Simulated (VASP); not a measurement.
# Ru4Cl in VASP: relaxation of the atoms with PBE

Aim: the relaxation of the atoms of Ru4Cl with PBE.

Program: VASP 6.6.1. These are calculated values, not measurements. Logs are shortened: lines on timing, memory, paths and dates and some standing lists are left out, and cuts for length are marked.

## Step 1: The cell of the first run

The cell holds a slab with vacuum, 5 atoms: a = 2.720 Å, b = 2.720 Å, c = 21.866 Å, α = 90.00°, β = 90.00°, γ = 120.00°.

## Step 2: Relaxation of the atoms, PBE

INCAR

```
SYSTEM = Ru4Cl
  PREC = Accurate
  ENCUT = 520
  EDIFF = 1E-7
  ISMEAR = 0
  SIGMA = 0.1
  LREAL = .False.
  LASPH = .True.
  NELM = 100
  ALGO = Normal
  ISIF = 2
  LWAVE = .False.
  LCHARG = .False.
  LDIPOL = .True.
  IDIPOL = 3
  DIPOL = 0.5 0.5 0.379
  GGA = PE
  IBRION = 2
  NSW = 36
  EDIFFG = -0.025
  KPAR = 4
```

KPOINTS

```
regular mesh
0
Gamma
  12 12 1
  0 0 0
```

POSCAR

```
Ru4Cl
1.0
    2.7197977464      0.0000000000      0.0000000000
   -1.3598988732      2.3554139415      0.0000000000
    0.0000000000      0.0000000000     21.8663388628
Ru Cl
4 1
Selective dynamics
Direct
    0.6666666667      0.3333333333      0.1829295716  F F F
    0.3333333333      0.6666666667      0.2811778378  F F F
    0.6666666667      0.3333333333      0.3790816283  F F F
    0.3333333333      0.6666666667      0.4740774817  F F F
    0.6666666667      0.8333333333      0.5782422456  F F T
```

Potentials or basis: VASP PAW PBE potentials, release 64 (Ru_pv, Cl).

Started as:

```console
> cat potpaw_PBE.64/Ru_pv/POTCAR potpaw_PBE.64/Cl/POTCAR > POTCAR
> mpirun -np 4 vasp_std > vasp.out
```

OUTCAR:

```text
SYSTEM = Ru4Cl
   PREC = Accurate
   ENCUT = 520
   EDIFF = 1E-7
   ISMEAR = 0
   LREAL = .False.
   LASPH = .True.
   NELM = 100
   ISIF = 2
   GGA = PE
   IBRION = 2
   NSW = 36
   EDIFFG = -0.025

 ion  position               nearest neighbor table
   1  0.667  0.333  0.183-   2 2.66   2 2.66   2 2.66
   2  0.333  0.667  0.281-   3 2.65   3 2.65   3 2.65   1 2.66   1 2.66   1 2.66
   3  0.667  0.333  0.379-   4 2.60   4 2.60   4 2.60   2 2.65   2 2.65   2 2.65
   4  0.333  0.667  0.474-   5 2.41   3 2.60   3 2.60   3 2.60
   5  0.667  0.833  0.578-   4 2.41

  LATTYP: Found a hexagonal cell.
 ALAT       =     2.7197977464
 C/A-ratio  =     8.0396929852

  Lattice vectors:

 A1 = (   2.7197977464,   0.0000000000,   0.0000000000)
 A2 = (  -1.3598988732,   2.3554139415,   0.0000000000)
 A3 = (   0.0000000000,   0.0000000000,  21.8663388628)

Analysis of symmetry for initial positions (statically):
=====================================================================
 Subroutine PRICEL returns:
 Original cell was already a primitive cell.

 Routine SETGRP: Setting up the symmetry group for a
 hexagonal supercell.

 Subroutine GETGRP returns: Found  2 space group operations
 (whereof  2 operations were pure point group operations)
 out of a pool of 24 trial point group operations.

The static configuration has the point symmetry C_1h.

Analysis of symmetry for dynamics (positions and initial velocities):
=====================================================================
 Subroutine PRICEL returns:
 Original cell was already a primitive cell.

 Routine SETGRP: Setting up the symmetry group for a
 hexagonal supercell.

 Subroutine GETGRP returns: Found  2 space group operations
 (whereof  2 operations were pure point group operations)
 out of a pool of 24 trial point group operations.

The dynamic configuration has the point symmetry C_1h.

Analysis of constrained symmetry for selective dynamics:
=====================================================================
 Subroutine PRICEL returns:
 Original cell was already a primitive cell.

 Routine SETGRP: Setting up the symmetry group for a
 hexagonal supercell.

 Subroutine GETGRP returns: Found  2 space group operations
 (whereof  2 operations were pure point group operations)
 out of a pool of 24 trial point group operations.

The constrained configuration has the point symmetry C_1h.

 Subroutine INISYM returns: Found  2 space group operations
 (whereof  2 operations are pure point group operations),
 and found     1 'primitive' translations

----------------------------------------------------------------------------------------

                                     Primitive cell

  volume of cell :     140.0812

  direct lattice vectors                    reciprocal lattice vectors
     2.719797746  0.000000000  0.000000000     0.367674398  0.212276913  0.000000000
    -1.359898873  2.355413942  0.000000000     0.000000000  0.424553826  0.000000000
     0.000000000  0.000000000 21.866338863     0.000000000  0.000000000  0.045732393

  length of vectors
     2.719797746  2.719797746 21.866338863     0.424553826  0.424553826  0.045732393

  position of ions in fractional coordinates (direct lattice)
     0.666666667  0.333333333  0.182929572
     0.333333333  0.666666667  0.281177838
     0.666666667  0.333333333  0.379081628
     0.333333333  0.666666667  0.474077482
     0.666666667  0.833333333  0.578242246

  ion indices of the primitive-cell ions
   primitive index   ion index
                 1           1
                 2           2
[... 88 lines left out ...]
   EMIN   =  10.00;   EMAX   =-10.00  energy-range for DOS
   EFERMI =   0.00;   METHOD = LEGACY
   ISMEAR =     0;   SIGMA  =   0.10  broadening in eV -4-tet -1-fermi 0-gaus
   EFERMI_NEDOS =   21; number of points for ismear=-14 and -15
   IALGO  =     38    algorithm
   IMIX   =      4    mixing-type and parameters
     AMIX     =   0.40;   BMIX     =  1.00
     AMIX_MAG =   1.60;   BMIX_MAG =  1.00
  volume/ion in A,a.u.               =      28.02       189.06
  Fermi-wavevector in a.u.,A,eV,Ry     =   1.254282  2.370248 21.404988  1.573222
  Thomas-Fermi vector in A             =   2.388094
   LORBIT       =      0    0 simple, 1 ext, 2 COOP (PROOUT), +10 PAW based schemes
   GGA     = PE    functional components
   LHFCALC =     F    Hartree Fock is set to
   AEXX    =    0.0000 exact exchange contribution
   IVDW    =     0    specifies the selected vdW correction
   LEPSILON=     F    determine dielectric tensor
   LRPA    =     F    only Hartree local field effects (RPA)
 conjugate gradient relaxation of ions
 non-spin polarized calculation
 Gauss-broadening in eV      SIGMA  =   0.10
  energy-cutoff  :      520.00
  volume of cell :      140.08
 maximum number of plane-waves:      3813
   NGX = 11   NGY = 11   NGZ = 81

 dipolmoment           0.000000      0.000000     -0.000186 electrons x Angstroem

--------------------------------------- Ionic step        1  -------------------------------------------

 number of electron      63.0000020 magnetization

 Free energy of the ion-electron system (eV)
  ---------------------------------------------------
  ext. energy  EPLUGINS =         0.00000000
  ---------------------------------------------------
  free energy    TOTEN  =       -36.82686813 eV

  energy without entropy =      -36.79814204  energy(sigma->0) =      -36.81250508

------------------------ aborting loop because EDIFF is reached ----------------------------------------

  FORCE on cell =-STRESS in cart. coord.  units (eV):
  Direction    XX          YY          ZZ          XY          YZ          ZX
  --------------------------------------------------------------------------------------
  -------------------------------------------------------------------------------------
  Total        1.7058014      1.9289134     -1.4767170     -0.1932207     -0.3347429     -0.5797915
  in kB       19.5100828     22.0619236    -16.8899328     -2.2099590     -3.8286182     -6.6313586
  external PRESSURE =       8.2273579 kB  Pullay stress =       0.0000000 kB

 VOLUME and BASIS-vectors are now :
 -----------------------------------------------------------------------------
  energy-cutoff  :      520.00
  volume of cell :      140.08
      direct lattice vectors                 reciprocal lattice vectors
     2.719797746  0.000000000  0.000000000     0.367674398  0.212276913  0.000000000
    -1.359898873  2.355413942  0.000000000     0.000000000  0.424553826  0.000000000
     0.000000000  0.000000000 21.866338863     0.000000000  0.000000000  0.045732393

 POSITION                                       TOTAL-FORCE (eV/Angst)
 -----------------------------------------------------------------------------------
      1.35990      0.78514      4.00000        -0.022890     -0.013216      0.538325
     -0.00000      1.57028      6.14833         0.021012      0.012131     -0.554777
      1.35990      0.78514      8.28913        -0.132189     -0.076319      0.116221
     -0.00000      1.57028     10.36634         0.534286      0.308470     -0.067001
      0.67995      1.96284     12.64404        -0.400219     -0.231066     -0.032767
 -----------------------------------------------------------------------------------
    total drift:                                0.000032      0.000018      0.001366

  FREE ENERGIE OF THE ION-ELECTRON SYSTEM (eV)
  ---------------------------------------------------
  free  energy   TOTEN  =       -36.8268681256 eV

  energy  without entropy=      -36.7981420394  energy(sigma->0) =      -36.81250508

--------------------------------------- Ionic step        2  -------------------------------------------

 number of electron      63.0000020 magnetization

 dipolmoment           0.000000      0.000000      0.010281 electrons x Angstroem

 Free energy of the ion-electron system (eV)
  ---------------------------------------------------
  ext. energy  EPLUGINS =         0.00000000
  ---------------------------------------------------
  free energy    TOTEN  =       -36.82691476 eV

  energy without entropy =      -36.79818455  energy(sigma->0) =      -36.81254965

 E-fermi :   3.1348     XC(G=0):  -7.4421

 val. band max:        3.1332361986   @ k =   0.4167   0.1667   0.0000
 cond. band min:       3.1443623586   @ k =   0.0000   0.2500   0.0000
 fundamental gap:      0.0111261600
 Fermi energy:         3.1348484496

 k-point     1 :       0.0000    0.0000    0.0000
  band No.  band energies     occupation
      1     -40.4766      2.00000
      2     -40.0634      2.00000
      3     -39.6737      2.00000
      4     -39.6720      2.00000
      5     -39.6245      2.00000
      6     -39.5848      2.00000
[... 949 lines left out ...]
     36       4.6196      0.00000
     37       5.1526      0.00000

 [... further k-points ...]

------------------------ aborting loop because EDIFF is reached ----------------------------------------

 vacuum level on the upper side and lower side of the slab       (xc-potential included)         0.130        -0.154

  FORCE on cell =-STRESS in cart. coord.  units (eV):
  Direction    XX          YY          ZZ          XY          YZ          ZX
  --------------------------------------------------------------------------------------
  -------------------------------------------------------------------------------------
  Total        1.7144804      1.9350608     -1.4483622     -0.1910282     -0.3323196     -0.5755942
  in kB       19.6093497     22.1322349    -16.5656252     -2.1848827     -3.8009011     -6.5833515
  external PRESSURE =       8.3919865 kB  Pullay stress =       0.0000000 kB

 VOLUME and BASIS-vectors are now :
 -----------------------------------------------------------------------------
  energy-cutoff  :      520.00
  volume of cell :      140.08
      direct lattice vectors                 reciprocal lattice vectors
     2.719797746  0.000000000  0.000000000     0.367674398  0.212276913  0.000000000
    -1.359898873  2.355413942  0.000000000     0.000000000  0.424553826  0.000000000
     0.000000000  0.000000000 21.866338863     0.000000000  0.000000000  0.045732393

 POSITION                                       TOTAL-FORCE (eV/Angst)
 -----------------------------------------------------------------------------------
      1.35990      0.78514      4.00000        -0.023003     -0.013281      0.538665
     -0.00000      1.57028      6.14833         0.021116      0.012191     -0.554707
      1.35990      0.78514      8.28913        -0.132724     -0.076628      0.114273
     -0.00000      1.57028     10.36634         0.533859      0.308223     -0.073466
      0.67995      1.96284     12.64246        -0.399247     -0.230505     -0.024765
 -----------------------------------------------------------------------------------
    total drift:                                0.000047      0.000027      0.001400

  FREE ENERGIE OF THE ION-ELECTRON SYSTEM (eV)
  ---------------------------------------------------
  free  energy   TOTEN  =       -36.8269147581 eV

  energy  without entropy=      -36.7981845459  energy(sigma->0) =      -36.81254965

 reached required accuracy - stopping structural energy minimisation

 vacuum level on the upper side and lower side of the slab         8.462         8.170
```

Run time: 3.3 min. Hardware: 4 MPI ranks of Intel Xeon Platinum 8259CL at 2.50GHz (Skylake/Cascade Lake), shared host; peak memory 0.37 GiB.

Results:

```
Free energy               : -36.8269 eV
Energy gained by relaxing : 0.0 meV/atom
Ionic steps               : 2
Band gap on the k mesh    : zero (an odd number of electrons rules out a gap without spin polarisation)
```

Final structure:
```yaml
crystal:
  lattice:
    - [2.71980, 0.00000, 0.00000]
    - [-1.35990, 2.35541, 0.00000]
    - [0.00000, 0.00000, 21.86634]
  atoms:
    - { symbol: Ru, position: [0.66667, 0.33333, 0.18293] }
    - { symbol: Ru, position: [0.33333, 0.66667, 0.28118] }
    - { symbol: Ru, position: [0.66667, 0.33333, 0.37908] }
    - { symbol: Ru, position: [0.33333, 0.66667, 0.47408] }
    - { symbol: Cl, position: [0.66667, 0.83333, 0.57817] }
```
